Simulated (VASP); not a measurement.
HC10, 22 atoms in the cell. The cell holds a wire or tube with vacuum around it, 22 atoms: a = 8.544 Å, b = 8.872 Å, c = 22.779 Å, α = 90.00°, β = 90.00°, γ = 103.93°. 

* Program: VASP 6.6.1
* Task: single point
* Functional: PBE
* Potentials or basis: VASP PAW PBE potentials, release 64 (C, H)
* Cutoff: 520 eV
* k mesh: 4 × 3 × 1
* Occupations: gaussian, width 0.1 eV
* Spin: no spin polarisation
* Dipole correction: yes
* Further INCAR settings: LREAL = Auto; ALGO = Normal; EDIFF = 1e-06; NBANDS = 58

Potentials or basis: VASP PAW PBE potentials, release 64 (C, H).

Command:

```console
$ cat potpaw_PBE.64/C/POTCAR potpaw_PBE.64/H/POTCAR > POTCAR
$ mpirun -np 1 vasp_std > vasp.out
```

Hardware: 1 thread of Intel(R) Xeon(R) 6975P-C (Granite Rapids) (shared host).

Problem. Estimate the wall time of this run.

Solution. It took 21 min on 1 thread of Intel(R) Xeon(R) 6975P-C (Granite Rapids), on a shared host, peak memory 1.6 GiB. Counts: scf iterations 27, k points 7.
